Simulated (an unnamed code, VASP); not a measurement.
## SnSe: VASP beside the unnamed code

```
CELL_PARAMETERS angstrom
0.00000 3.36398 3.36398
3.36398 0.00000 3.36398
3.36398 3.36398 0.00000
ATOMIC_POSITIONS crystal
Sn 0.00000 0.00000 0.00000
Se 0.25000 0.25000 0.25000
```

Alike in both runs: task single point; functional PBE-based global hybrid with a share of 0.35 of exact exchange; k mesh 4 × 4 × 4; occupations fermi-dirac, width 0.02 eV; no spin polarisation.

|  | VASP | unnamed code |
| --- | --- | --- |
| version | VASP 6.6.1 | unnamed code |
| potentials or method | VASP PAW PBE potentials, release 64 (Sn_d, Se) | plane waves |
| plane-wave cutoff (eV) | 520 | 420 |
| valence electrons in the cell | 20 | 30 |

```tsv
	VASP	unnamed code	unnamed code less VASP
gap on the k mesh at the Fermi level (eV)	1.38	1.30	-0.079
pressure (GPa)	-0.2	0.0	+0.20
```

VASP's potentials were made for PBE, not for PBE-based global hybrid. The functional is the same, so the differences come from potentials, cutoffs and numerics. VASP's potentials hold 20 valence electrons a cell and the unnamed code's 30, so a difference there can come from the potentials and not from the codes. The unnamed code's warnings: stress exchange threshold loose, stress scf threshold loose.

Time and hardware:

|  | VASP | unnamed code |
| --- | --- | --- |
| wall time | not given | 17 s |
| run on | 1 core | 4 threads |
| processor | Intel Xeon Platinum 8259CL (Skylake/Cascade Lake) | Arm Neoverse N1 |
| launch command | `mpirun -np 1 vasp_std > vasp.out` | `dft run input.yaml --threads 4 --pin off --max-ram 3686MiB --backend cpu --events-out ev --progress --plain --runs-dir out` |

Each run was timed once on a shared host, so it is rough. A time includes anything else that the run computed. The unnamed code was a development build.
